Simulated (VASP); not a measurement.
# Ta (I4/mmm) in VASP: a series of runs, part 2 of 2

VASP 6.6.1.

### Step 3. Single point, r2SCAN (strain +0.1312 x Voigt [0, 0, 1, 0, 0, 0])

File POSCAR:

```
Ta
1.0
   -1.6512800000      1.6512800000      1.8679279360
    1.6512800000     -1.6512800000      1.8679279360
    1.6512800000      1.6512800000     -1.8679279360
Ta
1
Direct
    0.0000000000      0.0000000000      0.0000000000
```

File INCAR.step1:

```
SYSTEM = Ta
PREC = Accurate
ENCUT = 520
ISMEAR = 0
SIGMA = 0.15
LREAL = .False.
LASPH = .True.
NELM = 60
NBANDS = 12
GGA = PE
ALGO = Normal
EDIFF = 1E-4
LWAVE = .True.
LCHARG = .False.
```

File INCAR.step2:

```
SYSTEM = Ta
PREC = Accurate
ENCUT = 520
EDIFF = 1E-6
ISMEAR = 0
SIGMA = 0.15
LREAL = .False.
LASPH = .True.
NELM = 60
ALGO = Normal
ISIF = 2
LWAVE = .False.
LCHARG = .False.
METAGGA = R2SCAN
LMIXTAU = .True.
NBANDS = 12
ISTART = 1
```

File KPOINTS:

```
Automatic mesh
0
Gamma
  20 20 20
  0 0 0
```

Potentials or basis: VASP PAW PBE potentials, release 64 (Ta_pv).

Run with:

```
> cat potpaw_PBE.64/Ta_pv/POTCAR > POTCAR
> cp INCAR.step1 INCAR
> mpirun -np 1 vasp_std > vasp.out
> cp INCAR.step2 INCAR
> mpirun -np 1 vasp_std > vasp.out
```

OUTCAR:

```text
SYSTEM = Ta
   PREC = Accurate
   ENCUT = 520
   EDIFF = 1E-6
   ISMEAR = 0
   LREAL = .False.
   LASPH = .True.
   NELM = 60
   ISIF = 2
   METAGGA = R2SCAN
   ISTART = 1

 ion  position               nearest neighbor table
   1  0.000  0.000  0.000-

  LATTYP: Found a body centered tetragonal cell.
 ALAT       =     3.3025600000
 C/A-ratio  =     1.1312000000

  Lattice vectors:

 A1 = (  -1.6512800000,   1.6512800000,   1.8679279360)
 A2 = (   1.6512800000,  -1.6512800000,   1.8679279360)
 A3 = (   1.6512800000,   1.6512800000,  -1.8679279360)

Analysis of symmetry for initial positions (statically):
=====================================================================
 Subroutine PRICEL returns:
 Original cell was already a primitive cell.

 Routine SETGRP: Setting up the symmetry group for a
 body centered tetragonal supercell.

 Subroutine GETGRP returns: Found 16 space group operations
 (whereof 16 operations were pure point group operations)
 out of a pool of 16 trial point group operations.

The static configuration has the point symmetry D_4h.

Analysis of symmetry for dynamics (positions and initial velocities):
=====================================================================
 Subroutine PRICEL returns:
 Original cell was already a primitive cell.

 Routine SETGRP: Setting up the symmetry group for a
 body centered tetragonal supercell.

 Subroutine GETGRP returns: Found 16 space group operations
 (whereof 16 operations were pure point group operations)
 out of a pool of 16 trial point group operations.

The dynamic configuration has the point symmetry D_4h.

 Subroutine INISYM returns: Found 16 space group operations
 (whereof 16 operations are pure point group operations),
 and found     1 'primitive' translations

----------------------------------------------------------------------------------------

                                     Primitive cell

[... 109 lines left out ...]
  volume/ion in A,a.u.               =      20.37       137.49
  Fermi-wavevector in a.u.,A,eV,Ry     =   1.333067  2.519131 24.178462  1.777067
  Thomas-Fermi vector in A             =   2.461953
   LORBIT       =      0    0 simple, 1 ext, 2 COOP (PROOUT), +10 PAW based schemes
   METAGGA = R2SCAN    functional components
   LHFCALC =     F    Hartree Fock is set to
   AEXX    =    0.0000 exact exchange contribution
   IVDW    =     0    specifies the selected vdW correction
   LEPSILON=     F    determine dielectric tensor
   LRPA    =     F    only Hartree local field effects (RPA)
 non-spin polarized calculation
 Gauss-broadening in eV      SIGMA  =   0.15
  energy-cutoff  :      520.00
  volume of cell :       20.37
 maximum number of plane-waves:       563
   NGX = 11   NGY = 11   NGZ = 11

 number of electron      10.9999999 magnetization

 Free energy of the ion-electron system (eV)
  ---------------------------------------------------
  ext. energy  EPLUGINS =         0.00000000
  ---------------------------------------------------
  free energy    TOTEN  =       -48.39795208 eV

  energy without entropy =      -48.38245957  energy(sigma->0) =      -48.39020583

 E-fermi :   4.4521     XC(G=0): -13.0713

 val. band max:        4.4516293291   @ k =  -0.4000   0.3000   0.0500
 cond. band min:       4.4548326003   @ k =  -0.1000   0.4500   0.0500
 fundamental gap:      0.0032032712
 Fermi energy:         4.4521394761

 k-point     1 :       0.0000    0.0000    0.0000
  band No.  band energies     occupation
      1     -30.3660      2.00000
      2     -30.3570      2.00000
      3     -30.3570      2.00000
      4      -3.4639      2.00000
      5       4.8818      0.00005
      6       4.8818      0.00005
      7       6.2214      0.00000
      8       7.2409      0.00000
      9       8.9364      0.00000
     10      15.8962      0.00000
     11      18.3563      0.00000
     12      20.4146      0.00000
[... 331 lines left out ...]
 k-point    24 :      -0.3500    0.0500   -0.0000
  band No.  band energies     occupation
      1     -30.9746      2.00000
      2     -30.5262      2.00000
      3     -30.3780      2.00000
      4      -0.3494      2.00000
      5       4.0590      1.99979
      6       4.1173      1.99840
      7       7.0753      0.00000
      8       8.8158      0.00000
      9       9.0589      0.00000
     10      15.8868      0.00000
     11      17.0522      0.00000
     12      18.5106      0.00000

 [... further k-points ...]
[... 5 lines left out ...]
  --------------------------------------------------------------------------------------
  -------------------------------------------------------------------------------------
  Total       -2.0057447     -2.0057447     -2.9127840      0.0000000     -0.0000000     -0.0000000
  in kB     -157.7337714   -157.7337714   -229.0642501      0.0000000     -0.0000000     -0.0000000
  external PRESSURE =    -181.5105976 kB  Pullay stress =       0.0000000 kB

 VOLUME and BASIS-vectors are now :
 -----------------------------------------------------------------------------
  energy-cutoff  :      520.00
  volume of cell :       20.37
      direct lattice vectors                 reciprocal lattice vectors
    -1.651280000  1.651280000  1.867927936     0.000000000  0.302795407  0.267676279
     1.651280000 -1.651280000  1.867927936     0.302795407  0.000000000  0.267676279
     1.651280000  1.651280000 -1.867927936     0.302795407  0.302795407  0.000000000

 POSITION                                       TOTAL-FORCE (eV/Angst)
 -----------------------------------------------------------------------------------
      0.00000      0.00000      0.00000        -0.000000     -0.000000      0.000000
 -----------------------------------------------------------------------------------
    total drift:                                0.000000     -0.000000      0.000000

  FREE ENERGIE OF THE ION-ELECTRON SYSTEM (eV)
  ---------------------------------------------------
  free  energy   TOTEN  =       -48.3979520834 eV

  energy  without entropy=      -48.3824595698  energy(sigma->0) =      -48.39020583
```

OUTCAR.step1:

```text
SYSTEM = Ta
   PREC = Accurate
   ENCUT = 520
   ISMEAR = 0
   LREAL = .False.
   LASPH = .True.
   NELM = 60
[... 577 lines left out ...]
 -----------------------------------------------------------------------------------
      0.00000      0.00000      0.00000         0.000000      0.000000      0.000000
 -----------------------------------------------------------------------------------
    total drift:                               -0.000000      0.000000      0.000000

  FREE ENERGIE OF THE ION-ELECTRON SYSTEM (eV)
  ---------------------------------------------------
  free  energy   TOTEN  =       -11.6571843831 eV

  energy  without entropy=      -11.6398403098  energy(sigma->0) =      -11.64851235
```

OSZICAR.step1:

```text
N       E                     dE             d eps       ncg     rms          rms(c)
DAV:   1     0.609683437725E+02    0.60968E+02   -0.60945E+03 15416   0.859E+02
DAV:   2    -0.111324618713E+02   -0.72101E+02   -0.70397E+02 17192   0.241E+02
DAV:   3    -0.122216066253E+02   -0.10891E+01   -0.10764E+01 18716   0.277E+01
DAV:   4    -0.122251212514E+02   -0.35146E-02   -0.35141E-02 17172   0.175E+00
DAV:   5    -0.122251366962E+02   -0.15445E-04   -0.15445E-04 18576   0.110E-01    0.108E+01
DAV:   6    -0.117782271043E+02    0.44691E+00   -0.37188E-01 18172   0.651E+00    0.491E+00
DAV:   7    -0.116576532776E+02    0.12057E+00   -0.30246E-01 18256   0.533E+00    0.398E-01
DAV:   8    -0.116572145990E+02    0.43868E-03   -0.11574E-02 17676   0.790E-01    0.149E-01
DAV:   9    -0.116571843831E+02    0.30216E-04   -0.19556E-04 17756   0.143E-01
   1 F= -.11657184E+02 E0= -.11648512E+02  d E =-.173441E-01
```

Wall time 16 min (1 thread of Oxide Virtual Turin-like, shared host); peak memory 0.23 GiB.

Results:

```
Free energy            : -48.3980 eV
Pressure               : -18.2 GPa
Band gap on the k mesh : zero (an odd number of electrons rules out a gap without spin polarisation)
```

Levels at points of the mesh, in eV from the Fermi level:
| k point | band 3 | band 4 | band 5 | band 6 | band 7 | band 8 |
| --- | --- | --- | --- | --- | --- | --- |
| (0.00, 0.00, 0.00) | -34.81 | -7.92 | 0.43 | 0.43 | 1.77 | 2.79 |
| (0.50, 0.00, 0.00) | -34.82 | -4.16 | -0.73 | 0.68 | 2.56 | 4.82 |
| (0.50, 0.50, 0.00) | -34.88 | -3.99 | -2.16 | 1.48 | 4.79 | 5.13 |
| (0.50, 0.50, 0.50) | -35.30 | -3.47 | -3.14 | 5.79 | 5.87 | 6.20 |

Caveat: the cell differs from its parent crystal (strain +0.1312 x Voigt [0, 0, 1, 0, 0, 0]); the stress differs along the axes, from -23 to -16 GPa; the PAW data sets were made with another functional, which shifts forces and pressure a little; spin-orbit coupling is left out, which moves the levels of the heavy elements.

### Step 4. Single point, r2SCAN (strain +0.1500 x Voigt [0, 0, 1, 0, 0, 0])

File POSCAR:

```
Ta
1.0
   -1.6512800000      1.6512800000      1.8989720000
    1.6512800000     -1.6512800000      1.8989720000
    1.6512800000      1.6512800000     -1.8989720000
Ta
1
Direct
    0.0000000000      0.0000000000      0.0000000000
```

File INCAR.step1:

```
SYSTEM = Ta
PREC     = Accurate       ! precision mode
ENCUT    = 520            ! plane-wave cutoff, eV
ISMEAR   = 0              ! smearing method
SIGMA    = 0.15           ! smearing width, eV
LREAL    = .False.        ! projectors in reciprocal space
LASPH    = .True.         ! aspherical terms in the spheres
NELM     = 100            ! most SCF steps
NBANDS   = 12             ! bands
GGA      = PE             ! functional
ALGO     = Normal         ! electronic algorithm
EDIFF    = 1E-4           ! SCF threshold, eV
LWAVE    = .True.         ! write WAVECAR
LCHARG   = .False.        ! write CHGCAR
```

File INCAR.step2:

```
SYSTEM = Ta
PREC     = Accurate       ! precision mode
ENCUT    = 520            ! plane-wave cutoff, eV
EDIFF    = 1E-6           ! SCF threshold, eV
ISMEAR   = 0              ! smearing method
SIGMA    = 0.15           ! smearing width, eV
LREAL    = .False.        ! projectors in reciprocal space
LASPH    = .True.         ! aspherical terms in the spheres
NELM     = 100            ! most SCF steps
ALGO     = Normal         ! electronic algorithm
ISIF     = 2              ! what is computed and relaxed
LWAVE    = .False.        ! write WAVECAR
LCHARG   = .False.        ! write CHGCAR
METAGGA  = R2SCAN         ! meta-GGA
LMIXTAU  = .True.       
NBANDS   = 12             ! bands
ISTART   = 1
```

File KPOINTS:

```
regular mesh
0
Gamma
  20 20 20
  0 0 0
```

Run with:

```
> cat potpaw_PBE.64/Ta_pv/POTCAR > POTCAR
> cp INCAR.step1 INCAR
> mpirun -np 1 vasp_std > vasp.out
> cp INCAR.step2 INCAR
> mpirun -np 1 vasp_std > vasp.out
```

Wall time 13 min (1 thread of Oxide Virtual Turin-like, shared host); peak memory 0.24 GiB.

Results (log left out):

```
Free energy            : -48.3473 eV
Pressure               : -20.0 GPa
Band gap on the k mesh : zero (an odd number of electrons rules out a gap without spin polarisation)
```

Stress tensor (GPa, compression positive):
```
-17.48   0.00   0.00
  0.00 -17.48   0.00
  0.00   0.00 -24.97
```

Levels at points of the mesh, in eV from the Fermi level:
```tsv
k point	band 1	band 2	band 3	band 4	band 5	band 6	band 7	band 8	band 9	band 10
(0.00, 0.00, 0.00)	-34.91	-34.90	-34.90	-7.87	0.39	0.39	1.86	2.59	4.42	11.34
(0.50, 0.00, 0.00)	-35.68	-35.11	-34.91	-4.12	-0.64	0.59	2.34	4.77	6.39	9.78
(0.50, 0.50, 0.00)	-35.65	-35.21	-34.98	-3.93	-2.22	1.47	4.81	5.09	6.78	10.63
(0.50, 0.50, 0.50)	-35.58	-35.35	-35.35	-3.43	-3.06	5.40	5.71	6.06	6.06	8.96
```

Caveat: the cell differs from its parent crystal (strain +0.1500 x Voigt [0, 0, 1, 0, 0, 0]); the stress differs along the axes, from -25 to -17 GPa; the PAW data sets were made with another functional, which shifts forces and pressure a little; spin-orbit coupling is left out, which moves the levels of the heavy elements.

### Step 5. Overview

```csv
cell,gap on the mesh (eV),pressure (GPa)
"a = 2.971 Å, angles 112.5, 112.5, 103.6°, 1 atom",none,-16.1
"a = 2.990 Å, angles 113.0, 113.0, 102.7°, 1 atom",none,-18.2
"a = 3.010 Å, angles 113.5, 113.5, 101.8°, 1 atom",none,-20.0
```

Alike in all rows: task single point; level r2SCAN; potentials or basis VASP PAW PBE potentials, release 64 (Ta_pv); no spin polarisation; k mesh 20 × 20 × 20; cutoff (eV) 520; smearing gaussian 0.15 eV.

Caveats: the PAW data sets were made with another functional, which shifts forces and pressure a little; spin-orbit coupling is left out, which moves the levels of the heavy elements; the stress differs along the axes, from -21 to -14 GPa (at least some runs); the stress differs along the axes, from -23 to -16 GPa (at least some runs); the stress differs along the axes, from -25 to -17 GPa (at least some runs).

Total energies depend on the potentials used, so only differences within one code and one set of settings carry meaning.
